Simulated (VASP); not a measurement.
# Ir (Fm-3m) in VASP: single point with r2SCAN

Aim: the single point of Ir with r2SCAN.

Everything below comes from runs of VASP 6.6.1. Logs are shortened: lines on timing, memory, paths and dates and some standing lists are left out, and cuts for length are marked.

**1. The cell of the first run**

Symmetry: Fm-3m, No. 225, cubic system. The conventional cell has a = 3.844 Å, b = 3.844 Å, c = 3.844 Å, α = 90.00°, β = 90.00°, γ = 90.00°. Ir (site symmetry m-3m) has 12 Ir at 2.72 Å within 3.6 Å.

**2. Single point, r2SCAN**

POSCAR reads:

```
Ir
1.0
    0.0000000000      1.9221423492      1.9221423492
    1.9221423492      0.0000000000      1.9221423492
    1.9221423492      1.9221423492      0.0000000000
Ir
1
Direct
    0.0000000000      0.0000000000      0.0000000000
```

INCAR.step1 reads:

```
PREC = Accurate
ENCUT = 620
ISMEAR = 0
SIGMA = 0.1
LREAL = F
LASPH = T
NELM = 120
NBANDS = 14
GGA = PE
ALGO = Normal
EDIFF = 1E-5
LWAVE = T
LCHARG = F
GGA_COMPAT = F
```

INCAR.step2 reads:

```
PREC = Accurate
ENCUT = 620
EDIFF = 1E-6
ISMEAR = 0
SIGMA = 0.1
LREAL = F
LASPH = T
NELM = 120
ALGO = Normal
ISIF = 2
LWAVE = F
LCHARG = T
METAGGA = R2SCAN
LMIXTAU = T
LELF = T
LVHAR = T
NBANDS = 14
ISTART = 1
GGA_COMPAT = F
```

KPOINTS reads:

```
regular mesh
0
Gamma
  18 18 18
```

Potentials or basis: VASP PAW PBE potentials, release 64 (Ir_sv_GW).

Command:

```sh
$ cat potpaw_PBE.64/Ir_sv_GW/POTCAR > POTCAR
$ cp INCAR.step1 INCAR
$ mpirun -np 1 vasp_std > vasp.out
$ cp INCAR.step2 INCAR
$ mpirun -np 1 vasp_std > vasp.out
```

OUTCAR:

```text
PREC = Accurate
   ENCUT = 620
   EDIFF = 1E-6
   ISMEAR = 0
   LREAL = F
   LASPH = T
   NELM = 120
   ISIF = 2
   METAGGA = R2SCAN
   ISTART = 1

 ion  position               nearest neighbor table
   1  0.000  0.000  0.000-

  LATTYP: Found a face centered cubic cell.
 ALAT       =     3.8442846984

  Lattice vectors:

 A1 = (   0.0000000000,   1.9221423492,   1.9221423492)
 A2 = (   1.9221423492,   0.0000000000,   1.9221423492)
 A3 = (   1.9221423492,   1.9221423492,   0.0000000000)

Analysis of symmetry for initial positions (statically):
=====================================================================
 Subroutine PRICEL returns:
 Original cell was already a primitive cell.

 Routine SETGRP: Setting up the symmetry group for a
 face centered cubic supercell.

 Subroutine GETGRP returns: Found 48 space group operations
 (whereof 48 operations were pure point group operations)
 out of a pool of 48 trial point group operations.

The static configuration has the point symmetry O_h .

Analysis of symmetry for dynamics (positions and initial velocities):
=====================================================================
 Subroutine PRICEL returns:
 Original cell was already a primitive cell.

 Routine SETGRP: Setting up the symmetry group for a
 face centered cubic supercell.

 Subroutine GETGRP returns: Found 48 space group operations
 (whereof 48 operations were pure point group operations)
 out of a pool of 48 trial point group operations.

The dynamic configuration has the point symmetry O_h .

 Subroutine INISYM returns: Found 48 space group operations
 (whereof 48 operations are pure point group operations),
 and found     1 'primitive' translations

----------------------------------------------------------------------------------------

                                     Primitive cell

  volume of cell :      14.2032

  direct lattice vectors                    reciprocal lattice vectors
     0.000000000  1.922142349  1.922142349    -0.260126416  0.260126416  0.260126416
     1.922142349  0.000000000  1.922142349     0.260126416 -0.260126416  0.260126416
     1.922142349  1.922142349  0.000000000     0.260126416  0.260126416 -0.260126416

  length of vectors
     2.718319779  2.718319779  2.718319779     0.450552169  0.450552169  0.450552169

  position of ions in fractional coordinates (direct lattice)
     0.000000000  0.000000000  0.000000000

  ion indices of the primitive-cell ions
   primitive index   ion index
                 1           1

[... 82 lines left out ...]
   NELECT =      17.0000    total number of electrons
   NUPDOWN=      -1.0000    fix difference up-down
   EMIN   =  10.00;   EMAX   =-10.00  energy-range for DOS
   EFERMI =   0.00;   METHOD = LEGACY
   ISMEAR =     0;   SIGMA  =   0.10  broadening in eV -4-tet -1-fermi 0-gaus
   EFERMI_NEDOS =   21; number of points for ismear=-14 and -15
   IALGO  =     38    algorithm
   IMIX   =      4    mixing-type and parameters
     AMIX     =   0.40;   BMIX     =  1.00
     AMIX_MAG =   1.60;   BMIX_MAG =  1.00
  volume/ion in A,a.u.               =      14.20        95.85
  Fermi-wavevector in a.u.,A,eV,Ry     =   1.738183  3.284690 41.107030  3.021281
  Thomas-Fermi vector in A             =   2.811264
   LORBIT       =      0    0 simple, 1 ext, 2 COOP (PROOUT), +10 PAW based schemes
   METAGGA = R2SCAN    functional components
   LHFCALC =     F    Hartree Fock is set to
   AEXX    =    0.0000 exact exchange contribution
   IVDW    =     0    specifies the selected vdW correction
   LEPSILON=     F    determine dielectric tensor
   LRPA    =     F    only Hartree local field effects (RPA)
 non-spin polarized calculation
 Gauss-broadening in eV      SIGMA  =   0.10
  energy-cutoff  :      620.00
  volume of cell :       14.20
 maximum number of plane-waves:       531
 NGX is ok and might be reduce to    24
   NGX = 11   NGY = 11   NGZ = 11

 number of electron      17.0000000 magnetization

 Free energy of the ion-electron system (eV)
  ---------------------------------------------------
  ext. energy  EPLUGINS =         0.00000000
  ---------------------------------------------------
  free energy    TOTEN  =       -52.91200902 eV

  energy without entropy =      -52.90708170  energy(sigma->0) =      -52.90954536

 E-fermi :  12.6250     XC(G=0): -15.8696

 val. band max:       12.6148262718   @ k =   0.3333   0.1111   0.0556
 cond. band min:      12.6274213292   @ k =   0.5000   0.2222   0.1111
 fundamental gap:      0.0125950574
 Fermi energy:        12.6249666516

 k-point     1 :       0.0000    0.0000    0.0000
  band No.  band energies     occupation
      1     -82.4622      2.00000
      2     -38.2588      2.00000
      3     -38.2588      2.00000
      4     -38.2588      2.00000
      5       1.1277      2.00000
      6       8.6129      2.00000
      7       8.6129      2.00000
      8       8.6129      2.00000
      9      11.3037      2.00000
     10      11.3037      2.00000
     11      26.8630      0.00000
     12      32.6390      0.00000
     13      32.6390      0.00000
     14      32.6390      0.00000
[... 377 lines left out ...]
      1     -82.4256      2.00000
      2     -38.6622      2.00000
      3     -38.3417      2.00000
      4     -38.3053      2.00000
      5       3.4307      2.00000
      6       7.9163      2.00000
      7       9.0605      2.00000
      8       9.1547      2.00000
      9      11.0274      2.00000
     10      11.9161      2.00000
     11      27.2209      0.00000
     12      29.7594      0.00000
     13      35.1934      0.00000
     14      36.4610      0.00000

 [... further k-points ...]

------------------------ aborting loop because EDIFF is reached ----------------------------------------

  FORCE on cell =-STRESS in cart. coord.  units (eV):
  Direction    XX          YY          ZZ          XY          YZ          ZX
  --------------------------------------------------------------------------------------
  -------------------------------------------------------------------------------------
  Total       -0.0852248     -0.0852248     -0.0852248      0.0000000      0.0000000      0.0000000
  in kB       -9.6136886     -9.6136886     -9.6136886      0.0000000      0.0000000      0.0000000
  external PRESSURE =      -9.6136886 kB  Pullay stress =       0.0000000 kB

 VOLUME and BASIS-vectors are now :
 -----------------------------------------------------------------------------
  energy-cutoff  :      620.00
  volume of cell :       14.20
      direct lattice vectors                 reciprocal lattice vectors
     0.000000000  1.922142349  1.922142349    -0.260126416  0.260126416  0.260126416
     1.922142349  0.000000000  1.922142349     0.260126416 -0.260126416  0.260126416
     1.922142349  1.922142349  0.000000000     0.260126416  0.260126416 -0.260126416

 POSITION                                       TOTAL-FORCE (eV/Angst)
 -----------------------------------------------------------------------------------
      0.00000      0.00000      0.00000        -0.000000     -0.000000     -0.000000
 -----------------------------------------------------------------------------------
    total drift:                                0.000000     -0.000000     -0.000000

  FREE ENERGIE OF THE ION-ELECTRON SYSTEM (eV)
  ---------------------------------------------------
  free  energy   TOTEN  =       -52.9120090168 eV

  energy  without entropy=      -52.9070817018  energy(sigma->0) =      -52.90954536
```

OSZICAR.step1:

```text
N       E                     dE             d eps       ncg     rms          rms(c)
DAV:   1     0.129366206681E+03    0.12937E+03   -0.12514E+04  5554   0.144E+03
DAV:   2    -0.851812636491E+01   -0.13788E+03   -0.13203E+03  6864   0.429E+02
DAV:   3    -0.105101935323E+02   -0.19921E+01   -0.19813E+01  6084   0.490E+01
DAV:   4    -0.105134336276E+02   -0.32401E-02   -0.32400E-02  6480   0.245E+00
DAV:   5    -0.105134412653E+02   -0.76376E-05   -0.76378E-05  6078   0.113E-01    0.691E+01
DAV:   6    -0.951324876332E+01    0.10002E+01   -0.13497E+00  5724   0.126E+01    0.371E+01
DAV:   7    -0.943472968902E+01    0.78519E-01   -0.41326E-01  6192   0.652E+00    0.656E+00
DAV:   8    -0.941878124761E+01    0.15948E-01   -0.60421E-02  5496   0.307E+00    0.598E-01
DAV:   9    -0.941878717619E+01   -0.59286E-05   -0.75563E-04  6120   0.339E-01    0.276E-01
DAV:  10    -0.941869513662E+01    0.92040E-04   -0.13608E-04  5958   0.171E-01    0.209E-01
DAV:  11    -0.941869637264E+01   -0.12360E-05   -0.54884E-06  2898   0.310E-02
   1 F= -.94186964E+01 E0= -.94161430E+01  d E =-.510671E-02
```

Wall time 1.7 min (1 thread of Intel Xeon Platinum 8375C at 2.90GHz (Ice Lake), shared host); peak memory 0.19 GiB.

What came out:

| Property | Result |
| --- | --- |
| Free energy | -52.9120 eV |
| Pressure | -1.0 GPa |
| Band gap on the k mesh | zero (an odd number of electrons rules out a gap without spin polarisation) |

Levels at points of the mesh, in eV from the Fermi level:
| k point | band 5 | band 6 | band 7 | band 8 | band 9 | band 10 | band 11 | band 12 |
| --- | --- | --- | --- | --- | --- | --- | --- | --- |
| (0.00, 0.00, 0.00) | -11.50 | -4.01 | -4.01 | -4.01 | -1.32 | -1.32 | 14.24 | 20.01 |
| (0.50, 0.00, 0.00) | -8.40 | -4.16 | -4.16 | -0.73 | 0.89 | 0.89 | 7.62 | 14.00 |
| (0.50, 0.50, 0.00) | -8.19 | -7.61 | 0.80 | 1.53 | 1.53 | 1.72 | 11.03 | 12.00 |

Caveat: the PAW data sets were made with another functional, which shifts forces and pressure a little; spin-orbit coupling is left out, which moves the levels of the heavy elements.
